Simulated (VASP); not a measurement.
Bi3B:

```
B Bi
1.0
     6.60565    0.00000    0.00000
    -3.30283    5.72066    0.00000
     0.00000    0.00000    5.30205
B Bi
2 6
Direct
  0.33333 0.66667 0.25000
  0.66667 0.33333 0.75000
  0.83300 0.66600 0.25000
  0.16700 0.83300 0.75000
  0.33400 0.16700 0.25000
  0.16700 0.33400 0.75000
  0.83300 0.16700 0.25000
  0.66600 0.83300 0.75000
```

```yaml
Program: VASP 6.6.1
Task: relaxation of cell and atoms
Functional: PBE
Potentials_or_basis: VASP PAW PBE potentials, release 64 (B, Bi_d)
Cutoff: 600 eV
k_mesh: 3 × 3 × 4
Occupations: gaussian, width 0.1 eV
Spin: no spin polarisation
```

At the start: pressure 3.9 GPa; volume 25.04 Å³/atom.

Q: Where does the relaxation end?

A: Over 36 steps the energy falls by 487.0 meV/atom and the volume is 28.84 Å³/atom (+15.2 %); space group P6_3/mmc (No. 194, to 0.1 Å) before and after.

Step by step:
```
step  energy change (eV)  largest force (eV/Å)  pressure (GPa)  volume (Å³)
   1              0.0000                0.7366            3.87       200.36
   2             -0.3421                0.4889           -1.48       218.33
   3             -0.3423                0.4994           -1.34       217.75
   4             -0.4779                0.4590           -0.88       214.46
   5             -0.6971                0.2304            2.03       204.43
   6             -0.7736                0.0764            1.29       208.24
   7             -0.8167                0.1509            0.54       213.67
   8             -0.8189                0.2048            0.38       215.06
   9             -0.8648                0.1302           -0.50       218.12
  10             -1.1552                0.1269           -2.78       227.11
  11             -1.5386                0.3874           -5.35       243.99
  12             -1.5237                0.3254           -4.98       240.76
  13             -1.5279                0.3277           -5.00       240.98
  14             -1.5394                0.3431           -5.08       241.63
  15             -1.5570                0.3733           -5.23       242.91
  16             -1.5791                0.4365           -5.50       245.41
  17             -1.6289                0.6005           -6.07       250.17
  18             -1.6844                0.6203           -5.98       249.47
  19             -1.8500                0.6964           -5.72       247.37
  20             -2.1734                0.8219           -5.13       243.00
  21             -2.8692                0.9017           -4.15       233.64
  22             -2.5259                0.6497            4.95       212.37
  23             -3.0859                0.8479           -2.25       227.23
  24             -3.0957                0.8367           -1.63       225.63
  25             -3.1659                0.8257           -1.42       223.94
  26             -3.3599                0.8292           -0.57       218.87
  27             -3.4294                0.3784            2.58       208.77
  28             -3.4751                0.6143            1.11       212.96
  29             -3.5612                0.5612            0.90       214.48
  30             -3.7400                0.1574            0.73       219.08
  31             -3.6326                0.8095            2.25       228.45
  32             -3.7705                0.1390            1.13       222.06
  33             -3.8681                0.0304            0.15       227.57
  34             -3.8921                0.0994           -0.51       232.58
  35             -3.8924                0.0862           -0.42       232.01
  36             -3.8957                0.0271            0.04       230.73
```

Final structure:
```
CELL_PARAMETERS angstrom
8.65540 0.00000 0.00000
-4.32770 7.49579 0.00000
0.00000 0.00000 3.55636
ATOMIC_POSITIONS crystal
B 0.33333 0.66667 0.25000
B 0.66667 0.33333 0.75000
Bi 0.79191 0.58382 0.25000
Bi 0.20809 0.79191 0.75000
Bi 0.41618 0.20809 0.25000
Bi 0.20809 0.41618 0.75000
Bi 0.79191 0.20809 0.25000
Bi 0.58382 0.79191 0.75000
```

Caveat: the k points lie up to 0.44 Å⁻¹ apart in the final cell, too coarse for converged energies and pressures of a metal; the volume moved by over 15 % at a fixed basis, so the end points are rough.

The PBE cell relaxation behind this (8 atoms in its input) took 48 min of wall time on one MPI rank of AMD EPYC 9R45 (Zen 5). The command was `mpirun -np 1 vasp_std > vasp.out`. The host was shared with other jobs, which can slow a run.
